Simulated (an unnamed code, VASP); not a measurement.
**One calculation of C, two programs**

The input INCAR:

```
PREC = Accurate ; ENCUT = 520
EDIFF = 1E-6 ; ISMEAR = 0
SIGMA = 0.05 ; LREAL = F
LASPH = T ; NELM = 80
ALGO = Normal ; ISIF = 2
LWAVE = F ; LCHARG = F
LDIPOL = T ; IDIPOL = 3
DIPOL = 0.5 0.5 0.500 ; GGA = PE
NBANDS = 36
```

Contents of KPOINTS:

```
regular mesh
0
Gamma
  12 12 1
```

POSCAR

```
C
1.0
    2.5254142366      0.0000000000      0.0000000000
   -1.2627071183      2.1870728840      0.0000000000
    0.0000000000      0.0000000000     25.8254584704
C
12
Direct
    0.3333333333      0.6666666667      0.2904111077
    0.0000000000      0.0000000000      0.3103719545
    0.0000000000      0.0000000000      0.3702544952
    0.6666666667      0.3333333333      0.3902153421
    0.6666666667      0.3333333333      0.4500978828
    0.3333333333      0.6666666667      0.4700587297
    0.3333333333      0.6666666667      0.5299412703
    0.0000000000      0.0000000000      0.5499021172
    0.0000000000      0.0000000000      0.6097846579
    0.6666666667      0.3333333333      0.6297455048
    0.6666666667      0.3333333333      0.6896280455
    0.3333333333      0.6666666667      0.7095888923
```

Input for the unnamed code:

```yaml
crystal:
  lattice:
    - [2.5254142366, 0.0, 0.0]
    - [-1.2627071183, 2.187072884, 0.0]
    - [0.0, 0.0, 25.8254584704]
  atoms:
    - { symbol: C, position: [0.3333333333, 0.6666666667, 0.2904111077] }
    - { symbol: C, position: [0.0, 0.0, 0.3103719545] }
    - { symbol: C, position: [0.0, 0.0, 0.3702544952] }
    - { symbol: C, position: [0.6666666667, 0.3333333333, 0.3902153421] }
    - { symbol: C, position: [0.6666666667, 0.3333333333, 0.4500978828] }
    - { symbol: C, position: [0.3333333333, 0.6666666667, 0.4700587297] }
    - { symbol: C, position: [0.3333333333, 0.6666666667, 0.5299412703] }
    - { symbol: C, position: [0.0, 0.0, 0.5499021172] }
    - { symbol: C, position: [0.0, 0.0, 0.6097846579] }
    - { symbol: C, position: [0.6666666667, 0.3333333333, 0.6297455048] }
    - { symbol: C, position: [0.6666666667, 0.3333333333, 0.6896280455] }
    - { symbol: C, position: [0.3333333333, 0.6666666667, 0.7095888923] }
basis:
  ecutwfc: 420
kpoints:
  mp_grid: { grid: [12, 12, 1] }
hamiltonian:
  xc: pbe
scf:
  occupations: { method: gaussian, width: 0.05 }
output:
  forces: true
  stress: true
  eigenvalues: true
efield:
  axis: 3
  dipole_correction: true
  ramp_width: 0.04
```

Alike in both runs: task single point; functional PBE; k mesh 12 × 12 × 1; occupations gaussian, width 0.05 eV; no spin polarisation.

|  | VASP | unnamed code |
| --- | --- | --- |
| version | VASP 6.6.1 | unnamed code |
| potentials or method | VASP PAW PBE potentials, release 64 (C) | scalar-relativistic, plane waves, PAW |
| plane-wave cutoff (eV) | 520 | 420 |
| valence electrons in the cell | 48 | 48 |

The unnamed code gave:

```
gap on the k mesh at the Fermi level (eV) : none
rms of the force components (eV/Å)        : 1.485
```

Q: Estimate VASP's values.

A: gap on the k mesh at the Fermi level (eV): none; rms of the force components (eV/Å): 1.480.

Atom by atom the forces differ by 0.008 eV/Å (rms over components). A gap of «none» marks a metal or a gap that the smearing closes. With one functional, cell and mesh, what is left measures potentials, basis and numerics.

Cost of the runs:

|  | unnamed code | VASP |
| --- | --- | --- |
| wall time | 12 s | not given |
| run on | 1 thread | 1 core |
| processor | Intel Xeon Platinum 8375C (Ice Lake) | Intel Xeon Platinum 8259CL (Skylake/Cascade Lake) |
| launch command | `dft run input.yaml --threads 1 --pin off --max-ram 2560MiB --backend cpu --events-out ev --progress --plain --runs-dir out` | `mpirun -np 1 vasp_std > vasp.out` |

Each time is that of a single run on a shared host, so it is rough. A run may also have computed things that aren't shown. The unnamed code was a development build.
